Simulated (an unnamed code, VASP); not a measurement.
# Two plane-wave programs on AgCl

The input INCAR:

```
SYSTEM = AgCl
ALGO = Normal
EDIFF = 1E-6
EDIFFG = -0.01
ENCUT = 600
GGA = PE
IBRION = 2
ISIF = 3
ISMEAR = 0
LASPH = .TRUE.
LCHARG = .FALSE.
LREAL = .FALSE.
LWAVE = .FALSE.
NELM = 100
NSW = 100
PREC = Accurate
SIGMA = 0.02
```

KPOINTS

```
k-points
0
G
  8 8 8
  0 0 0
```

POSCAR

```
AgCl
1.0
    0.0000000000      2.9545526100      2.9545526100
    2.9545526100      0.0000000000      2.9545526100
    2.9545526100      2.9545526100      0.0000000000
Ag Cl
1 1
Direct
    0.0000000000      0.0000000000      0.0000000000
    0.2500000000      0.2500000000      0.2500000000
```

Input for the unnamed code:

```yaml
crystal:
  lattice:
    - [0.0, 2.95455261, 2.95455261]
    - [2.95455261, 0.0, 2.95455261]
    - [2.95455261, 2.95455261, 0.0]
  atoms:
    - { symbol: Ag, position: [0.0, 0.0, 0.0] }
    - { symbol: Cl, position: [0.25, 0.25, 0.25] }
basis:
  ecutwfc: 420
kpoints:
  mp_grid: { grid: [8, 8, 8] }
hamiltonian:
  xc: pbe
scf:
  occupations: { method: gaussian, width: 0.02 }
output:
  forces: true
  stress: true
  eigenvalues: true
relax:
  adjacent_minimum: "off"
  f_tol: 0.01
  max_steps: 80
  cell: { stress_tol: 0.05 }
```

Change from the starting cell: species swapped into the GaP type (F-43m, No. 216).

Alike in both runs: task relaxation of cell and atoms; functional PBE; k mesh 8 × 8 × 8; occupations gaussian, width 0.02 eV; no spin polarisation.

|  | VASP | unnamed code |
| --- | --- | --- |
| version | VASP 6.6.1 | unnamed code |
| potentials or method | VASP PAW PBE potentials, release 64 (Ag, Cl) | scalar-relativistic, plane waves, PAW |
| plane-wave cutoff (eV) | 600 | 420 |
| valence electrons in the cell | 18 | 26 |

```tsv
	VASP	unnamed code	unnamed code less VASP
gap on the k mesh at the Fermi level, each at its own relaxed structure (eV)	1.29	1.29	+0.004
relaxed volume (Å³/atom)	27.74	27.81	+0.074
relaxed length of the cell vector where the two differ most in proportion (Å)	4.281	4.285	+0.0038
```

VASP's potentials hold 18 valence electrons a cell and the unnamed code's 26, so a difference there can come from the potentials and not from the codes.

Cost of the runs:

- unnamed code: 11 s of wall time on 1 thread of an Arm Neoverse V2, started by `dft run input.yaml --threads 1 --pin off --max-ram 2048MiB --backend cpu --events-out ev --progress --plain --runs-dir out`.

Each time is that of a single run on a host shared with other jobs, which can slow it. The unnamed code's time covers its whole relaxation, of 5 steps. The unnamed code was a development build.
